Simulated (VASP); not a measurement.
SiTe7, 8 atoms in the cell. It takes space group P-6m2 (No. 187, hexagonal). The conventional cell has a = 7.939 Å, b = 7.939 Å, c = 4.317 Å, α = 90.00°, β = 90.00°, γ = 120.00°. Si (site symmetry -6m2) has 6 Te at 2.91 Å within 3.8 Å. Te (site symmetry mm2) has 10 Te at 3.15 to 3.97 Å and 2 Si at 3.97 Å within 4.1 Å. Te (site symmetry mm2) has 2 Si at 2.91 Å and 6 Te at 3.29 to 3.38 Å within 3.8 Å. Te (site symmetry -6m2) has 12 Te at 3.15 to 3.98 Å within 4.1 Å. The cell was generated, and may not be a known phase.

```yaml
Program: VASP 6.6.1
Task: single point
Functional: PBE
Potentials_or_basis: VASP PAW PBE potentials, release 64 (Si, Te)
Cutoff: 500 eV
k_mesh: 3 × 3 × 3
Occupations: gaussian, width 0.2 eV
Spin: no spin polarisation
Dipole_correction: no
Further_INCAR_settings: ALGO = Normal; EDIFF = 1e-06; NBANDS = 33
```

Potentials or basis: VASP PAW PBE potentials, release 64 (Si, Te).

Run with:

```bash
$ cat potpaw_PBE.64/Si/POTCAR potpaw_PBE.64/Te/POTCAR > POTCAR
$ mpirun -np 1 vasp_std > vasp.out
```

Hardware: 1 thread of Intel(R) Xeon(R) Processor (Emerald Rapids) (shared host).

Estimate the wall time of this run.

It took 61 s on 1 thread of Intel(R) Xeon(R) Processor (Emerald Rapids) (shared host), peak memory 0.33 GiB. Counts: scf iterations 12, k points 6.
